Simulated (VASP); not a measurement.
Wanted: the native input for a VASP 6.6.1 run.

```
Task                   : single point
Functional             : LDA
Potentials or basis    : VASP PAW LDA potentials, release 64 (Pa, Mn_pv, Si)
Cutoff                 : 520 eV
k mesh                 : 6 × 6 × 4
Occupations            : gaussian, width 0.05 eV
Spin                   : collinear spin, ferromagnetic start
Starting moments       : [2.0, 3.5, 0.0] μB
Dipole correction      : no
Further INCAR settings : ALGO = Normal; EDIFF = 1e-06; NBANDS = 26
```

The structure of PaMnSi lies in POSCAR:

```
PaMnSi
1.0
    3.9755701524      0.0000000000      0.0000000000
   -1.9877850763      3.4429447466      0.0000000000
    0.0000000000      0.0000000000      4.2815181090
Pa Mn Si
1 1 1
Direct
    0.0000000000      0.0000000000      0.0000000000
    0.6666666667      0.3333333333      0.5000000000
    0.3333333333      0.6666666667      0.5000000000
```

The input as run:

INCAR

```
PREC     = Accurate       # precision mode
ENCUT    = 520            # plane-wave cutoff, eV
EDIFF    = 1E-6           # SCF threshold, eV
ISMEAR   = 0              # smearing method
SIGMA    = 0.05           # smearing width, eV
LREAL    = False          # projectors in reciprocal space
LASPH    = True           # aspherical terms in the spheres
NELM     = 150            # most SCF steps
ALGO     = Normal         # electronic algorithm
ISIF     = 2              # what is computed and relaxed
LWAVE    = False          # write WAVECAR
LCHARG   = True           # write CHGCAR
ISPIN    = 2              # spin polarisation
MAGMOM   = 2 3.5 0        # initial moments
LORBIT   = 11             # projections on sites
LMAXMIX  = 6              # l up to which the mixer works
LELF     = True           # ELF
LVHAR    = True         
NBANDS   = 26             # bands
```

KPOINTS

```
Automatic mesh
0
Gamma
  6 6 4
```

Potentials or basis: VASP PAW LDA potentials, release 64 (Pa, Mn_pv, Si).

Launch:

```sh
$ cat potpaw_LDA.64/Pa/POTCAR potpaw_LDA.64/Mn_pv/POTCAR potpaw_LDA.64/Si/POTCAR > POTCAR
$ mpirun -np 1 vasp_std > vasp.out
```

It gave:

- Pressure: -13.9 GPa
- Net moment: 1.69 μB per cell
- Site moments: Pa +0.20; Mn +1.33; Si -0.01 μB
- Valence electrons inside the program's atomic spheres: Pa 10.47; Mn 11.93; Si 1.73

Caveat: the k points lie up to 0.37 Å⁻¹ apart.

It took 65 s on 1 thread of AMD EPYC 9R45 96-Core Processor (Zen 5), with other jobs on the host, peak memory 0.19 GiB.
